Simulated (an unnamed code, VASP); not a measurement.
# One calculation of CuI, two programs

Contents of INCAR:

```
PREC = Accurate
ENCUT = 520
EDIFF = 1E-7
ISMEAR = -1
SIGMA = 0.05
LREAL = F
LASPH = T
NELM = 100
ALGO = Normal
ISIF = 2
LWAVE = F
LCHARG = F
GGA = PE
NBANDS = 26
```

The input KPOINTS:

```
Automatic mesh
0
Gamma
  7 7 7
```

File POSCAR:

```
CuI
1.0
    2.2074159194      1.2744521753      6.8377690325
   -2.2074159194      1.2744521753      6.8377690325
    0.0000000000     -2.5489043505      6.8377690325
I Cu
2 2
Direct
    0.5000000000      0.5000000000      0.5000000000
    0.0000000000      0.0000000000      0.0000000000
    0.8770150000      0.8770150000      0.8770150000
    0.1229850000      0.1229850000      0.1229850000
```

The input input.yaml:

```yaml
crystal:
  lattice:
    - [2.2074159194, 1.2744521753, 6.8377690325]
    - [-2.2074159194, 1.2744521753, 6.8377690325]
    - [0.0, -2.5489043505, 6.8377690325]
  atoms:
    - { symbol: I, position: [0.5, 0.5, 0.5] }
    - { symbol: I, position: [0.0, 0.0, 0.0] }
    - { symbol: Cu, position: [0.877015, 0.877015, 0.877015] }
    - { symbol: Cu, position: [0.122985, 0.122985, 0.122985] }
hamiltonian:
  xc: pbe
  pseudopotentials: { kind: paw }
kpoints:
  mp_grid: { grid: [7, 7, 7] }
scf:
  occupations: { method: fermi_dirac, width: 0.05 }
output:
  forces: true
  stress: true
  eigenvalues: true
```

Alike in both runs: task single point; functional PBE; k mesh 7 × 7 × 7; occupations fermi-dirac, width 0.05 eV; no spin polarisation.

|  | VASP | unnamed code |
| --- | --- | --- |
| version | VASP 6.6.1 | unnamed code |
| potentials or method | VASP PAW PBE potentials, release 64 (I, Cu) | unnamed-code PAW |
| plane-wave cutoff (eV) | 520 | 420 |
| valence electrons in the cell | 36 | 72 |

```csv
,VASP,unnamed code,unnamed code less VASP
gap on the k mesh at the Fermi level (eV),none,none,-
pressure (GPa),0.7,0.7,-0.02
"traceless stress, the component that is largest in VASP (GPa)",-0.08,-0.07,+0.016
```

A gap of «none» marks a metal or a gap that the smearing closes. With one functional, cell and mesh, what is left measures potentials, basis and numerics. VASP's potentials hold 36 valence electrons a cell and the unnamed code's 72, so a difference there can come from the potentials and not from the codes.

Spin-orbit coupling is off throughout.

Run times:

|  | VASP | unnamed code |
| --- | --- | --- |
| wall time | not given | 13 s |
| run on | 1 core | 2 threads |
| processor | Intel Xeon Platinum 8259CL (Skylake/Cascade Lake) | Intel Xeon at 2.5 GHz (Skylake/Cascade Lake) |
| launch command | `mpirun -np 1 vasp_std > vasp.out` | `dft run input.yaml --threads 2 --pin off --max-ram 5120MiB --backend cpu --events-out ev --progress --plain --runs-dir out` |

Each run was timed once on a host shared with other jobs, which can slow it. A time includes anything else that the run computed. The unnamed code was a development build. These times show the scale of the cost.
